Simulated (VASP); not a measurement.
# WS2 (P6_3/mmc) in VASP: further runs

The runs below take WS2 through single point, relaxation of cell and atoms, relaxation of the atoms, with PBE.

All numbers are computed with VASP 6.6.1; they aren't measurements. Logs are shortened: lines on timing, memory, paths and dates and some standing lists are left out, and cuts for length are marked.

### 1 The cell of the first run

It takes space group P6_3/mmc (No. 194, hexagonal). Conventional cell: a = 3.126 Å, b = 3.126 Å, c = 11.766 Å, α = 90.00°, β = 90.00°, γ = 120.00°. W (site symmetry -6m2) has 6 S at 2.40 Å and 6 W at 3.13 Å within 3.2 Å. Within 3.3 Å of S (site symmetry 3m) lie 3 W at 2.40 Å and 10 S at 3.13 to 3.27 Å.

### 2 Single point, PBE

INCAR

```
ALGO = Normal ; EDIFF = 1E-7
ENCUT = 520 ; GGA = PE
ISIF = 2 ; ISMEAR = 0
LASPH = True ; LCHARG = False
LREAL = False ; LWAVE = False
NBANDS = 35 ; NELM = 100
PREC = Accurate ; SIGMA = 0.02
```

KPOINTS

```
k-points
0
Gamma
  12 12 4
```

POSCAR

```
WS2
1.0
    3.1257521792      0.0000000000      0.0000000000
   -1.5628760896      2.7069807932      0.0000000000
    0.0000000000      0.0000000000     11.7662118494
W S
2 4
Direct
    0.3333333333      0.6666666667      0.2500000000
    0.6666666667      0.3333333333      0.7500000000
    0.3333333333      0.6666666667      0.6158942885
    0.6666666667      0.3333333333      0.1158942885
    0.3333333333      0.6666666667      0.8841057115
    0.6666666667      0.3333333333      0.3841057115
```

Potentials or basis: VASP PAW PBE potentials, release 64 (W_sv, S).

Command:

```
$ cat potpaw_PBE.64/W_sv/POTCAR potpaw_PBE.64/S/POTCAR > POTCAR
$ mpirun -np 1 vasp_std > vasp.out
```

OUTCAR:

```text
EDIFF = 1E-7
   ENCUT = 520
   GGA = PE
   ISIF = 2
   ISMEAR = 0
   LASPH = True
   LREAL = False
   NELM = 100
   PREC = Accurate

 ion  position               nearest neighbor table
   1  0.333  0.667  0.250-   4 2.40   6 2.40   4 2.40   6 2.40   4 2.40   6 2.40
   2  0.667  0.333  0.750-   3 2.40   5 2.40   3 2.40   5 2.40   3 2.40   5 2.40
   3  0.333  0.667  0.616-   2 2.40   2 2.40   2 2.40
   4  0.667  0.333  0.116-   1 2.40   1 2.40   1 2.40
   5  0.333  0.667  0.884-   2 2.40   2 2.40   2 2.40
   6  0.667  0.333  0.384-   1 2.40   1 2.40   1 2.40

  LATTYP: Found a hexagonal cell.
 ALAT       =     3.1257521792
 C/A-ratio  =     3.7642817392

  Lattice vectors:

 A1 = (   3.1257521792,   0.0000000000,   0.0000000000)
 A2 = (  -1.5628760896,   2.7069807932,   0.0000000000)
 A3 = (   0.0000000000,   0.0000000000,  11.7662118494)

Analysis of symmetry for initial positions (statically):
=====================================================================
 Subroutine PRICEL returns:
 Original cell was already a primitive cell.

 Routine SETGRP: Setting up the symmetry group for a
 hexagonal supercell.

 Subroutine GETGRP returns: Found 24 space group operations
 (whereof 12 operations were pure point group operations)
 out of a pool of 24 trial point group operations.

The static configuration has the point symmetry D_3d.
 The point group associated with its full space group is D_6h.

Analysis of symmetry for dynamics (positions and initial velocities):
=====================================================================
 Subroutine PRICEL returns:
 Original cell was already a primitive cell.

 Routine SETGRP: Setting up the symmetry group for a
 hexagonal supercell.

 Subroutine GETGRP returns: Found 24 space group operations
 (whereof 12 operations were pure point group operations)
 out of a pool of 24 trial point group operations.

The dynamic configuration has the point symmetry D_3d.
 The point group associated with its full space group is D_6h.

 Subroutine INISYM returns: Found 24 space group operations
 (whereof 12 operations are pure point group operations),
 and found     1 'primitive' translations

----------------------------------------------------------------------------------------

                                     Primitive cell

[... 94 lines left out ...]
   LSORBIT =      F    spin-orbit coupling
   LASPH  =      T    aspherical Exc in radial PAW
   ENCUT  =  520.0 eV  38.22 Ry    6.18 a.u.   5.81  5.81 21.88*2*pi/ulx,y,z
   NELM   =    100;   NELMIN=  2; NELMDL= -5     # of ELM steps
   EDIFF  = 0.1E-06   stopping-criterion for ELM
   LREAL  =      F    real-space projection
   EDIFFG = 0.1E-05   stopping-criterion for IOM
   NSW    =      0    number of steps for IOM
   IBRION =     -1    ionic relax: 0-MD 1-quasi-New 2-CG
   NFREE  =      0    steps in history (QN), initial steepest desc. (CG)
   ISIF   =      2    stress and relaxation
   ISYM   =      2    0-nonsym 1-usesym 2-fastsym
   POTIM  = 0.5000    time-step for ionic-motion
   TEBEG  =    0.0;   TEEND  =   0.0 temperature during run
   PSTRESS=    0.0 pullay stress
   NELECT =      52.0000    total number of electrons
   NUPDOWN=      -1.0000    fix difference up-down
   EMIN   =  10.00;   EMAX   =-10.00  energy-range for DOS
   EFERMI =   0.00;   METHOD = LEGACY
   ISMEAR =     0;   SIGMA  =   0.02  broadening in eV -4-tet -1-fermi 0-gaus
   EFERMI_NEDOS =   21; number of points for ismear=-14 and -15
   IALGO  =     38    algorithm
   IMIX   =      4    mixing-type and parameters
     AMIX     =   0.40;   BMIX     =  1.00
     AMIX_MAG =   1.60;   BMIX_MAG =  1.00
  volume/ion in A,a.u.               =      16.59       111.98
  Fermi-wavevector in a.u.,A,eV,Ry     =   1.318410  2.491434 23.649713  1.738205
  Thomas-Fermi vector in A             =   2.448382
   LORBIT       =      0    0 simple, 1 ext, 2 COOP (PROOUT), +10 PAW based schemes
   GGA     = PE    functional components
   LHFCALC =     F    Hartree Fock is set to
   AEXX    =    0.0000 exact exchange contribution
   IVDW    =     0    specifies the selected vdW correction
   LEPSILON=     F    determine dielectric tensor
   LRPA    =     F    only Hartree local field effects (RPA)
 non-spin polarized calculation
 Gauss-broadening in eV      SIGMA  =   0.02
  energy-cutoff  :      520.00
  volume of cell :       99.56
 maximum number of plane-waves:      2708
 NGX is ok and might be reduce to    24
   NGX = 11   NGY = 11   NGZ = 43

 number of electron      51.9999998 magnetization

 Free energy of the ion-electron system (eV)
  ---------------------------------------------------
  ext. energy  EPLUGINS =         0.00000000
  ---------------------------------------------------
  free energy    TOTEN  =       -46.99903033 eV

  energy without entropy =      -46.99903033  energy(sigma->0) =      -46.99903033

 E-fermi :   8.6160     XC(G=0): -11.3938

 val. band max:        8.4744683977   @ k =   0.0000   0.0000   0.0000
 cond. band min:       9.1935080330   @ k =   0.1667   0.1667   0.0000
 fundamental gap:      0.7190396353
 Fermi energy:         8.6160443118

 k-point     1 :       0.0000    0.0000    0.0000
  band No.  band energies     occupation
      1     -66.2300      2.00000
      2     -66.2300      2.00000
      3     -30.5129      2.00000
      4     -30.5128      2.00000
      5     -30.3044      2.00000
      6     -30.3044      2.00000
[... 901 lines left out ...]
     34      12.5024      0.00000
     35      14.0919      0.00000

 [... further k-points ...]
[... 5 lines left out ...]
  --------------------------------------------------------------------------------------
  -------------------------------------------------------------------------------------
  Total        4.9786015      4.9786015      4.9188868     -0.0000000      0.0000000      0.0000000
  in kB       80.1201162     80.1201162     79.1591338     -0.0000000      0.0000000      0.0000000
  external PRESSURE =      79.7997887 kB  Pullay stress =       0.0000000 kB

 VOLUME and BASIS-vectors are now :
 -----------------------------------------------------------------------------
  energy-cutoff  :      520.00
  volume of cell :       99.56
      direct lattice vectors                 reciprocal lattice vectors
     3.125752179  0.000000000  0.000000000     0.319922995  0.184707627  0.000000000
    -1.562876090  2.706980793  0.000000000     0.000000000  0.369415255  0.000000000
     0.000000000  0.000000000 11.766211849     0.000000000  0.000000000  0.084989121

 POSITION                                       TOTAL-FORCE (eV/Angst)
 -----------------------------------------------------------------------------------
     -0.00000      1.80465      2.94155        -0.000000      0.000000     -0.000000
      1.56288      0.90233      8.82466         0.000000      0.000000     -0.000000
     -0.00000      1.80465      7.24674        -0.000000      0.000000      0.002090
      1.56288      0.90233      1.36364         0.000000      0.000000      0.002090
     -0.00000      1.80465     10.40258        -0.000000      0.000000     -0.002090
      1.56288      0.90233      4.51947         0.000000     -0.000000     -0.002090
 -----------------------------------------------------------------------------------
    total drift:                               -0.000000      0.000000     -0.000000

  FREE ENERGIE OF THE ION-ELECTRON SYSTEM (eV)
  ---------------------------------------------------
  free  energy   TOTEN  =       -46.9990303327 eV

  energy  without entropy=      -46.9990303327  energy(sigma->0) =      -46.99903033
```

It took 3.2 min on 1 thread of Intel Xeon Platinum 8259CL at 2.50GHz (Skylake/Cascade Lake), shared host; peak memory 0.31 GiB.

Results:

```yaml
Free_energy: -46.9990 eV
Pressure: 8.0 GPa
Band_gap_on_the_k_mesh: 0.72 eV (least direct gap 1.91 eV)
```

Forces in eV/Å, atoms in the order of the input:
```
W    0.000  0.000  0.000
W    0.000  0.000  0.000
S    0.000  0.000  0.002
S    0.000  0.000  0.002
S    0.000  0.000 -0.002
S    0.000  0.000 -0.002
```

Caveat: the cell stands under pressure; spin-orbit coupling is left out, which moves the levels of the heavy elements. A k mesh can miss the band edges.

[end of part 1 of 3]

The gap in the log of VASP goes by the Fermi energy; the results here count the filled bands.